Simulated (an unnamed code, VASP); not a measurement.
TiW3 in VASP and in the unnamed code

File INCAR:

```
SYSTEM = TiW3
ALGO = Normal
EDIFF = 1E-6
EDIFFG = -0.04
ENCUT = 600
GGA = PE
IBRION = 2
ISIF = 3
ISMEAR = 0
LASPH = .True.
LCHARG = .False.
LREAL = .False.
LWAVE = .False.
NELM = 60
NSW = 90
PREC = Accurate
SIGMA = 0.1
```

File KPOINTS:

```
k-points
0
Gamma
  6 6 4
  0 0 0
```

File POSCAR:

```
TiW3
1.0
    3.8398430500      0.0000000000      0.0000000000
   -1.9199215300      3.3254016300      0.0000000000
    0.0000000000      0.0000000000      5.4540119800
Ti W
1 3
Direct
    0.0000000000      0.0000000000      0.5000000000
    0.3333333300      0.6666666700      0.5000000000
    0.6666666700      0.3333333300      0.5000000000
    0.0000000000      0.0000000000      0.0000000000
```

Input for the unnamed code:

```yaml
crystal:
  lattice:
    - [3.83984305, 0.0, 0.0]
    - [-1.91992153, 3.32540163, 0.0]
    - [0.0, 0.0, 5.45401198]
  atoms:
    - { symbol: Ti, position: [0.0, 0.0, 0.5] }
    - { symbol: W, position: [0.33333333, 0.66666667, 0.5] }
    - { symbol: W, position: [0.66666667, 0.33333333, 0.5] }
    - { symbol: W, position: [0.0, 0.0, 0.0] }
basis:
  ecutwfc: 420
kpoints:
  mp_grid: { grid: [6, 6, 4] }
hamiltonian:
  xc: pbe
scf:
  occupations: { method: gaussian, width: 0.1 }
  lower_state_search: "off"
output:
  forces: true
  stress: true
  eigenvalues: true
relax:
  adjacent_minimum: "off"
  f_tol: 0.04
  max_steps: 70
  cell: { stress_tol: 0.4 }
```

Alike in both runs: task relaxation of cell and atoms; functional PBE; k mesh 6 × 6 × 4; occupations gaussian, width 0.1 eV; no spin polarisation.

|  | VASP | unnamed code |
| --- | --- | --- |
| version | VASP 6.6.1 | unnamed code |
| potentials or method | VASP PAW PBE potentials, release 64 (Ti_sv, W_sv), cutoff 600 eV | scalar-relativistic, plane waves, PAW |
| valence electrons in the cell | 54 | 54 |

|  | VASP | unnamed code | unnamed code less VASP |
| --- | --- | --- | --- |
| gap on the k mesh at the Fermi level, each at its own relaxed structure (eV) | none | none | - |
| relaxed volume (Å³/atom) | 20.58 | 20.55 | -0.033 |
| relaxed cell length with the largest relative difference (Å) | 4.594 | 4.587 | -0.0075 |

A gap of «none» marks a metal or a gap that the smearing closes.

Neither program's run includes spin-orbit coupling. Noted on VASP's run: the volume moved by over 15 %.

Run times:

- unnamed code: 33 s of wall time on 1 thread of an Arm Neoverse V1, started by `dft run input.yaml --threads 1 --pin off --max-ram 2560MiB --backend cpu --events-out ev --progress --plain --runs-dir out`.

Each time is that of a single run on a shared host, so it is rough. The unnamed code's time covers its whole relaxation, of 10 steps. The unnamed code was a development build. These times show the scale of the cost.
